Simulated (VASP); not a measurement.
EuS, 2 atoms in the cell. Symmetry: Fm-3m, No. 225, cubic system. The conventional cell has a = 5.951 Å, b = 5.951 Å, c = 5.951 Å, α = 90.00°, β = 90.00°, γ = 90.00°. Eu (site symmetry m-3m) has 6 S at 2.98 Å within 3.9 Å. Within 3.9 Å of S (site symmetry m-3m) lie 6 Eu at 2.98 Å. 

```yaml
Program: VASP 6.6.1
Task: single point
Functional: r2SCAN
Potentials_or_basis: VASP PAW PBE potentials, release 64 (Eu, S)
Cutoff: 800 eV
k_mesh: 10 × 10 × 10
Occupations: gaussian, width 0.05 eV
Spin: collinear spin, ferromagnetic start
Starting_moments: "[7.48, 0.0] μB"
Dipole_correction: no
Further_INCAR_settings: ALGO = Normal; EDIFF = 1e-06; NBANDS = 22
```

Potentials or basis: VASP PAW PBE potentials, release 64 (Eu, S).

Command:

```sh
$ cat potpaw_PBE.64/Eu/POTCAR potpaw_PBE.64/S/POTCAR > POTCAR
$ cp INCAR.step1 INCAR
$ mpirun -np 1 vasp_std > vasp.out
$ cp INCAR.step2 INCAR
$ mpirun -np 1 vasp_std > vasp.out
```

Hardware: 1 thread of Oxide Virtual Turin-like Processor (shared host).

**Question.** How long does it take, and how much memory?

**Answer.** Wall time 21 min on 1 thread of Oxide Virtual Turin-like Processor, with other jobs on the host, peak memory 0.41 GiB. Counts: k points 47.
